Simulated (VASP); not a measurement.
Runs of VASP 6.6.1 on LaAs. The structure is that of space group F-43m (No. 216), or close to it. The cells are those of the table. 

| level | cell | k mesh | cutoff (eV) | smearing | grid for exact exchange (PRECFOCK) | share of exact exchange | screening parameter | gap on the mesh (eV) | pressure (GPa) |
| --- | --- | --- | --- | --- | --- | --- | --- | --- | --- |
| PBE | a = 4.809, b = 4.835, c = 4.835 Å, angles 59.6, 60.2, 60.2°, 2 atoms | 6 × 6 × 6 | 500 | fermi-dirac 0.02 eV | - | - | - | 1.44 | (b) |
| PBE | a = 4.831, b = 4.831, c = 4.749 Å, angles 60.6, 60.6, 58.9°, 2 atoms | 6 × 6 × 6 | 500 | fermi-dirac 0.02 eV | - | - | - | (a) | (c) |
| HSE06 | a = 4.831, b = 4.831, c = 4.749 Å, angles 60.6, 60.6, 58.9°, 2 atoms | 4 × 4 × 4 | 400 | gaussian 0.01 eV | Normal | 0.25 | 0.2079 1/Å | 1.96 | -0.1 |
| HSE06 | a = 4.809, b = 4.835, c = 4.835 Å, angles 59.6, 60.2, 60.2°, 2 atoms | 4 × 4 × 4 | 400 | gaussian 0.01 eV | Normal | 0.25 | 0.2079 1/Å | 2.00 | -0.7 |

Alike in all rows: task single point; potentials or basis VASP PAW PBE potentials, release 64 (La, As); no spin polarisation.

**Question.** Fill in the values left out.

**Answer.** (a) 1.38; (b) -0.3; (c) 0.3.

Caveats: the structure was generated, so it needn't be the stable form of LaAs; spin-orbit coupling is left out, which moves the levels of the heavy elements; the PAW data sets were made with another functional, which shifts forces and pressure a little (at least some runs).

A k mesh can miss the band edges, and the runs leave out spin-orbit coupling on As, La.

Wall time of the runs with 2 atoms in the input: PBE single point, 33 s; HSE06 single point (2 runs), 8.5 to 9.5 min each. They ran on one MPI rank of Intel Xeon Platinum 8259CL (Skylake/Cascade Lake). Launch command: `mpirun -np 1 vasp_std > vasp.out`. Each time covers all that its run computed. The hosts were shared with other jobs, which can slow a run.
